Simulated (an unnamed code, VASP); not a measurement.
Ga2O3 in VASP and in the unnamed code

```xyz
10
Lattice="6.0620 -1.5090 0.0041 6.0620 1.5090 0.0041 -1.3720 0.0000 5.5857" Properties=species:S:1:pos:R:3 pbc="T T T"
Ga    0.0094    0.0000    4.4423
Ga   10.7427    0.0000    1.1517
Ga    7.5570    0.0000    1.7609
Ga    3.1950    0.0000    3.8330
O     1.8589    0.0000    0.6129
O     8.8931    0.0000    4.9811
O     1.3270    0.0000    3.1414
O     9.4251    0.0000    2.4525
O     5.6668    0.0000    1.4323
O     5.0852    0.0000    4.1617
```

Alike in both runs: functional LDA; k mesh 4 × 4 × 4; no spin polarisation.

The unnamed code relaxed the structure, and its values are those at the end. VASP's run is a single point on that final structure, the one shown.

|  | VASP | unnamed code |
| --- | --- | --- |
| version | VASP 6.6.1 | unnamed code |
| potentials or method | VASP PAW LDA potentials, release 64 (Ga_d, O) | scalar-relativistic, plane waves, PAW |
| plane-wave cutoff (eV) | 520 | 600 |
| occupations | gaussian, width 0.01 eV | fixed |
| valence electrons in the cell | 88 | 88 |

|  | VASP | unnamed code | unnamed code less VASP |
| --- | --- | --- | --- |
| gap on the k mesh at the Fermi level (eV) | 2.52 | 2.52 | -0.008 |
| least direct gap on the mesh (eV) | 2.53 | 2.52 | -0.010 |
| pressure (GPa) | 1.9 | 0.0 | -1.86 |
| rms of the force components (eV/Å) | 0.028 | 0.001 | -0.0273 |

LDA's correlation is that of Perdew and Zunger in VASP and of Perdew and Wang (1992) in the unnamed code.

The k mesh is coarse, so the values compare programs but aren't converged.

How long it took:

|  | VASP | unnamed code |
| --- | --- | --- |
| wall time | not given | 16 s |
| run on | 1 core | 16 threads |
| processor | Intel Xeon Platinum 8488C (Sapphire Rapids) | Arm Neoverse N1 |
| launch command | `mpirun -np 1 vasp_std > vasp.out` | `dft run input.yaml --threads 16 --pin off --max-ram 20480MiB --backend cpu --events-out ev --progress --plain --runs-dir out` |

Each run was timed once on a host shared with other jobs, which can slow it. The unnamed code's time covers its whole relaxation, of 7 steps. The unnamed code was a development build.
